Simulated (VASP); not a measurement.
AlRu, 2 atoms in the cell. Symmetry: Pm-3m, No. 221, cubic system. The conventional cell has a = 2.955 Å, b = 2.955 Å, c = 2.955 Å, α = 90.00°, β = 90.00°, γ = 90.00°. Al (site symmetry m-3m) has 8 Ru at 2.56 Å and 6 Al at 2.96 Å within 3.4 Å. Within 3.4 Å of Ru (site symmetry m-3m) lie 8 Al at 2.56 Å and 6 Ru at 2.96 Å. 

```yaml
Program: VASP 6.6.1
Task: vibrations by perturbation theory
Functional: LDA
Potentials_or_basis: VASP PAW LDA potentials, release 64 (Al, Ru_pv)
Cutoff: 500 eV
k_mesh: 12 × 12 × 12
Occupations: fermi-dirac, width 0.15 eV
Spin: no spin polarisation
Dipole_correction: no
Further_INCAR_settings: ALGO = Normal; EDIFF = 1e-08; IBRION = 8; NSW = 1
```

Potentials or basis: VASP PAW LDA potentials, release 64 (Al, Ru_pv).

Launch:

```console
$ cat potpaw_LDA.64/Al/POTCAR potpaw_LDA.64/Ru_pv/POTCAR > POTCAR
$ mpirun -np 1 vasp_std > vasp.out
```

Hardware: 1 thread of Intel Xeon 8481C, on a shared host.

Problem. How long does it take, and how much memory?

Solution. It took 87 s on 1 thread of Intel Xeon 8481C, with other jobs on the host, peak memory 0.27 GiB. Counts: scf iterations 37, k points 84.
